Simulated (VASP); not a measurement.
Wanted: the native input for a VASP 6.6.1 run.

- Task: single point
- Functional: LDA
- Potentials or basis: VASP PAW LDA potentials, release 64 (Bi_d, Te)
- Cutoff: 500 eV
- k mesh: 4 × 4 × 4
- Occupations: fermi-dirac, width 0.15 eV
- Spin: no spin polarisation
- Dipole correction: no
- Further INCAR settings: ALGO = Normal; EDIFF = 1e-06; NBANDS = 18

The structure of BiTe lies in POSCAR:

```
BiTe
1.0
    0.0000000000      3.2350000000      3.2350000000
    3.2350000000      0.0000000000      3.2350000000
    3.2350000000      3.2350000000      0.0000000000
Bi Te
1 1
Direct
    0.0000000000      0.0000000000      0.0000000000
    0.5000000000      0.5000000000      0.5000000000
```

These files were run (other wordings do the same):

INCAR

```
SYSTEM = BiTe
PREC = Accurate
ENCUT = 500
EDIFF = 1E-6
ISMEAR = -1
SIGMA = 0.15
LREAL = .FALSE.
LASPH = .TRUE.
NELM = 120
ALGO = Normal
ISIF = 2
LWAVE = .FALSE.
LCHARG = .FALSE.
GGA = CA
NBANDS = 18
GGA_COMPAT = .FALSE.
```

KPOINTS

```
regular mesh
0
G
  4 4 4
  0 0 0
```

Potentials or basis: VASP PAW LDA potentials, release 64 (Bi_d, Te).

The run is started by

```sh
$ cat potpaw_LDA.64/Bi_d/POTCAR potpaw_LDA.64/Te/POTCAR > POTCAR
$ mpirun -np 1 vasp_std > vasp.out
```

Results of the run:

* Pressure: -2.6 GPa
* Band gap on the k mesh: zero (an odd number of electrons rules out a gap without spin polarisation)

Caveat: the k points lie up to 0.42 Å⁻¹ apart, too coarse for converged energies and pressures of a metal; spin-orbit coupling is left out, which moves the levels of the heavy elements; an odd number of electrons without spin polarisation forces a metal; a magnetic or distorted state may lie lower.

It took 9.5 s on 1 thread of Intel Xeon 8481C (shared host), peak memory 0.17 GiB.
